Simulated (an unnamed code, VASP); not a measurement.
Mo3W2: VASP beside the unnamed code

```xyz
5
Lattice="0.0000 2.2433 11.2056 1.5851 0.0000 11.2056 1.5851 2.2433 0.0000" Properties=species:S:1:pos:R:3 pbc="T T T"
Mo    1.5851    2.2433   20.1812
Mo    1.5851    2.2433   11.2056
Mo    1.5851    2.2433    2.2301
W     1.5851    2.2433   15.6803
W     1.5851    2.2433    6.7310
```

Alike in both runs: functional PBE; k mesh 14 × 14 × 14; occupations gaussian, width 0.1 eV; no spin polarisation.

The unnamed code relaxed the structure, and its values are those at the end. VASP's run is a single point on that final structure, the one shown.

|  | VASP | unnamed code |
| --- | --- | --- |
| version | VASP 6.6.1 | unnamed code |
| potentials or method | VASP PAW PBE potentials, release 64 (Mo_sv, W_sv) | scalar-relativistic, plane waves, PAW |
| plane-wave cutoff (eV) | 520 | 420 |
| valence electrons in the cell | 70 | 70 |

```csv
,VASP,unnamed code,unnamed code less VASP
gap on the k mesh at the Fermi level (eV),none,none,-
pressure (GPa),0.5,0.0,-0.51
```

A gap of «none» marks a metal or a gap that the smearing closes.

Neither program's run includes spin-orbit coupling.

How long it took:

- unnamed code: 257 s of wall time on 4 threads of an Intel Xeon at 2.5 GHz (Skylake/Cascade Lake), started by `dft run input.yaml --threads 4 --pin off --max-ram 8192MiB --backend cpu --events-out ev --progress --plain --runs-dir out`.

Each time is that of a single run on a shared host, so it is rough. The unnamed code's time covers its whole relaxation, of 6 steps. The unnamed code was a development build. These times show the scale of the cost.
